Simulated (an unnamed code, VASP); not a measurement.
Si3N: VASP beside the unnamed code

Contents of INCAR:

```
SYSTEM = Si3N
  PREC = Accurate
  ENCUT = 1000
  EDIFF = 1E-6
  ISMEAR = 0
  SIGMA = 0.05
  LREAL = .False.
  LASPH = .True.
  NELM = 120
  ALGO = Normal
  ISIF = 2
  LWAVE = .False.
  LCHARG = .False.
  LDIPOL = .True.
  IDIPOL = 3
  DIPOL = 0.5 0.5 0.361
  GGA = PE
  IVDW = 12
  NBANDS = 27
  GGA_COMPAT = .False.
  NELMDL = -8
```

Contents of KPOINTS:

```
Automatic mesh
0
Gamma
  9 9 1
  0 0 0
```

Contents of POSCAR:

```
Si3N
1.0
    3.8155170197      0.0000000000      0.0000000000
   -1.9077585099      3.3043346676      0.0000000000
    0.0000000000      0.0000000000     25.7913833664
Si N
6 2
Direct
    0.6666666667      0.3333333333      0.1550905565
    0.3333333333      0.6666666667      0.1859793801
    0.3333333333      0.6666666667      0.2774751471
    0.6666666667      0.3333333333      0.3070263804
    0.6666666667      0.3333333333      0.3997350368
    0.3333333333      0.6666666667      0.4261649408
    1.0000000000      1.0000000000      0.5463601221
    1.0000000000      1.0000000000      0.5890100252
```

Input for the unnamed code:

```yaml
crystal:
  lattice:
    - [3.8155170197, 0.0, 0.0]
    - [-1.9077585099, 3.3043346676, 0.0]
    - [0.0, 0.0, 25.7913833664]
  atoms:
    - { symbol: Si, position: [0.6666666667, 0.3333333333, 0.1550905565] }
    - { symbol: Si, position: [0.3333333333, 0.6666666667, 0.1859793801] }
    - { symbol: Si, position: [0.3333333333, 0.6666666667, 0.2774751471] }
    - { symbol: Si, position: [0.6666666667, 0.3333333333, 0.3070263804] }
    - { symbol: Si, position: [0.6666666667, 0.3333333333, 0.3997350368] }
    - { symbol: Si, position: [0.3333333333, 0.6666666667, 0.4261649408] }
    - { symbol: "N", position: [1.0, 1.0, 0.5463601221] }
    - { symbol: "N", position: [1.0, 1.0, 0.5890100252] }
basis:
  ecutwfc: 420
kpoints:
  mp_grid: { grid: [9, 9, 1] }
hamiltonian:
  xc: pbe
  pseudopotentials: { kind: paw, paw: { folder: soft_1 } }
  dispersion: d3bj
scf:
  occupations: { method: gaussian, width: 0.05 }
output:
  forces: true
  eigenvalues: true
efield:
  axis: 3
  dipole_correction: true
  ramp_width: 0.04
```

Alike in both runs: task single point; functional PBE; dispersion D3(BJ); k mesh 9 × 9 × 1; occupations gaussian, width 0.05 eV; no spin polarisation.

```csv
,VASP,unnamed code
version,VASP 6.6.1,unnamed code
potentials or method,"VASP PAW PBE potentials, release 64 (Si, N_h)","scalar-relativistic, plane waves, PAW"
plane-wave cutoff (eV),1000,420
valence electrons in the cell,34,34
```

```tsv
	VASP	unnamed code	unnamed code less VASP
gap on the k mesh at the Fermi level (eV)	none	none	-
rms of the force components (eV/Å)	0.215	0.200	-0.0152
```

Atom by atom the forces differ by 0.023 eV/Å (rms over components). A gap of «none» marks a metal or a gap that the smearing closes.

Time and hardware:

- unnamed code: 12 s of wall time on 1 thread of an Arm Neoverse V2, started by `dft run input.yaml --threads 1 --pin off --max-ram 3072MiB --backend cpu --events-out ev --progress --plain --runs-dir out`.

Each run was timed once on a host shared with other jobs, which can slow it. A time includes anything else that the run computed. The unnamed code was a development build. These times show the scale of the cost.
